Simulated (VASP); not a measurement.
Input of a VASP 6.6.1 run:

The input INCAR:

```
SYSTEM = Al
  PREC = Accurate
  ENCUT = 520
  EDIFF = 1E-8
  ISMEAR = -1
  SIGMA = 0.08
  LREAL = .FALSE.
  LASPH = .TRUE.
  NELM = 80
  ALGO = Normal
  ISIF = 2
  LWAVE = .FALSE.
  LCHARG = .FALSE.
  GGA = PE
  LEFG = .TRUE.
  NBANDS = 10
```

The input KPOINTS:

```
Automatic mesh
0
G
  9 9 9
  0 0 0
```

POSCAR

```
Al
1.0
    0.0000000000      3.0233479316      3.0233479316
    3.0233479316      0.0000000000      3.0233479316
    3.0233479316      3.0233479316      0.0000000000
Al
2
Direct
    0.0000000000      0.0000000000      0.0000000000
    0.2500000000      0.2500000000      0.2500000000
```

Potentials or basis: VASP PAW PBE potentials, release 64 (Al).

Launch:

```sh
$ cat potpaw_PBE.64/Al/POTCAR > POTCAR
$ mpirun -np 1 vasp_std > vasp.out
```

Task: Estimate the pressure.

Result: 0.0 GPa.

Task: Predict the band gap on the k mesh.

Result: Zero (band 3 reaches 4.88 eV, above the bottom of band 4 at 1.80 eV).

Caveat: without QUAD_EFG the Cq values of the log hold for a quadrupole moment of 1 mb, not for the nuclei.

Run time: the VASP run behind this (2 atoms in its input) took 32 s of wall time on one MPI rank of AMD EPYC 7R13. The host was shared with other jobs.
